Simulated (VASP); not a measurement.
LuH2, 3 atoms in the cell. The structure is cubic, space group Fm-3m (No. 225). The conventional cell has a = 5.033 Å, b = 5.033 Å, c = 5.033 Å, α = 90.00°, β = 90.00°, γ = 90.00°. Within 2.9 Å of Lu (site symmetry m-3m) lie 8 H at 2.18 Å. Within 2.9 Å of H (site symmetry -43m) lie 4 Lu at 2.18 Å and 6 H at 2.52 Å. 

* Program: VASP 6.6.1
* Task: relaxation of cell and atoms
* Functional: PBEsol
* Potentials or basis: VASP PAW PBE potentials, release 64 (Lu, H)
* Cutoff: 600 eV
* k mesh: 11 × 11 × 11
* Occupations: fermi-dirac, width 0.1 eV
* Spin: no spin polarisation
* Target pressure: -2 GPa
* Dipole correction: no
* Further INCAR settings: ALGO = Normal; EDIFF = 1e-07; IBRION = 2; EDIFFG = -0.02; NSW = 80; ISIF = 3

Potentials or basis: VASP PAW PBE potentials, release 64 (Lu, H).

Run with:

```console
$ cat potpaw_PBE.64/Lu/POTCAR potpaw_PBE.64/H/POTCAR > POTCAR
$ mpirun -np 1 vasp_std > vasp.out
```

Hardware: 1 thread of Intel Xeon 8259CL, with other jobs on the host.

Task: Estimate the wall time of this run.

Result: It took 2.7 min on 1 thread of Intel Xeon 8259CL, with other jobs on the host, peak memory 0.2 GiB. Counts: scf iterations 33, k points 56, ion steps 3.
